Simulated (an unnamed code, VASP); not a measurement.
# WS2: VASP beside the unnamed code

The input INCAR:

```
ALGO = Normal
EDIFF = 1E-6
ENCUT = 520
ISIF = 2
ISMEAR = 0
LASPH = True
LCHARG = False
LREAL = False
LWAVE = False
NBANDS = 35
NELM = 80
PREC = Accurate
SIGMA = 0.05
```

The input KPOINTS:

```
k-points
0
Gamma
  12 12 4
```

The input POSCAR:

```
WS2
1.0
    3.1812289120      0.0000000000      0.0000000000
   -1.5906144560      2.7550250530      0.0000000000
    0.0000000000      0.0000000000     12.3643864273
W S
2 4
Direct
    0.3333333333      0.6666666667      0.2500000000
    0.6666666667      0.3333333333      0.7500000000
    0.3333333333      0.6666666667      0.6145775701
    0.6666666667      0.3333333333      0.1145775701
    0.3333333333      0.6666666667      0.8854224299
    0.6666666667      0.3333333333      0.3854224299
```

Input for the unnamed code:

```yaml
crystal:
  lattice:
    - [3.181228912, 0.0, 0.0]
    - [-1.590614456, 2.755025053, 0.0]
    - [0.0, 0.0, 12.3643864273]
  atoms:
    - { symbol: W, position: [0.3333333333, 0.6666666667, 0.25] }
    - { symbol: W, position: [0.6666666667, 0.3333333333, 0.75] }
    - { symbol: S, position: [0.3333333333, 0.6666666667, 0.6145775701] }
    - { symbol: S, position: [0.6666666667, 0.3333333333, 0.1145775701] }
    - { symbol: S, position: [0.3333333333, 0.6666666667, 0.8854224299] }
    - { symbol: S, position: [0.6666666667, 0.3333333333, 0.3854224299] }
basis:
  ecutwfc: 420
kpoints:
  mp_grid: { grid: [12, 12, 4] }
hamiltonian:
  xc: lda
  pseudopotentials: { kind: paw, paw: { folder: soft_1 } }
scf:
  occupations: { method: gaussian, width: 0.05 }
output:
  forces: true
  stress: true
  eigenvalues: true
```

Alike in both runs: task single point; functional LDA; k mesh 12 × 12 × 4; occupations gaussian, width 0.05 eV; no spin polarisation.

|  | VASP | unnamed code |
| --- | --- | --- |
| version | VASP 6.6.1 | unnamed code |
| potentials or method | VASP PAW LDA potentials, release 64 (W_sv, S) | scalar-relativistic, plane waves, PAW |
| plane-wave cutoff (eV) | 520 | 420 |
| valence electrons in the cell | 52 | 52 |

|  | VASP | unnamed code | unnamed code less VASP |
| --- | --- | --- | --- |
| gap on the k mesh at the Fermi level (eV) | 0.82 | 0.81 | -0.008 |
| least direct gap on the mesh (eV) | 1.90 | 1.90 | -0.002 |
| pressure (GPa) | -15.3 | -15.5 | -0.27 |
| traceless stress, the component that is largest in VASP (GPa) | -6.65 | -6.66 | -0.008 |
| rms of the force components (eV/Å) | 1.051 | 1.067 | +0.0167 |

The unnamed code warns that its potentials were made for another functional, while VASP's fit it. LDA's correlation is that of Perdew and Zunger in VASP and of Perdew and Wang (1992) in the unnamed code. Atom by atom the forces differ by 0.017 eV/Å (rms over components).

Neither program's run includes spin-orbit coupling.

How long it took:

|  | VASP | unnamed code |
| --- | --- | --- |
| wall time | not given | 7.2 s |
| run on | 1 core | 2 threads |
| processor | Intel Xeon 6975P-C (Granite Rapids) | Arm Neoverse V1 |
| launch command | `mpirun -np 1 vasp_std > vasp.out` | `dft run input.yaml --threads 2 --pin off --max-ram 4096MiB --backend cpu --events-out ev --progress --plain --runs-dir out` |

Each time is that of a single run on a shared host, so it is rough. A time includes anything else that the run computed. The unnamed code was a development build.
